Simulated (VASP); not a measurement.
Al:

```
Al
1.0
     0.00000    2.01000    2.01000
     2.01000    0.00000    2.01000
     2.01000    2.01000    0.00000
Al
1
Direct
  0.00000 0.00000 0.00000
```

- Program: VASP 6.6.1
- Task: relaxation of cell and atoms
- Functional: PBE
- Dispersion: D3(BJ)
- Potentials or basis: VASP PAW PBE potentials, release 64 (Al)
- Cutoff: 500 eV
- k mesh: 18 × 18 × 18
- Occupations: gaussian, width 0.1 eV
- Spin: no spin polarisation

At the start: pressure -2.3 GPa; volume 16.24 Å³/atom.

Problem. Where does the relaxation end?

Solution. Over 3 steps the energy falls by 3.4 meV/atom and the volume is 15.78 Å³/atom (-2.8 %); space group Fm-3m (No. 225, to 0.1 Å) before and after.

The path:
```csv
step,energy change (eV),largest force (eV/Å),pressure (GPa),volume (Å³)
1,0.0000,0.0000,-2.29,16.24
2,-0.0033,0.0000,0.44,15.70
3,-0.0034,0.0000,0.00,15.78
```

Final structure:
```yaml
crystal:
  lattice:
    - [0.00000, 1.99078, 1.99078]
    - [1.99078, 0.00000, 1.99078]
    - [1.99078, 1.99078, 0.00000]
  atoms:
    - { symbol: Al, position: [0.00000, 0.00000, 0.00000] }
```

The PBE+D3(BJ) cell relaxation behind this needed 19 s on one MPI rank of Intel Xeon 8481C. Launch command: `mpirun -np 1 vasp_std > vasp.out`. The host was shared with other jobs.
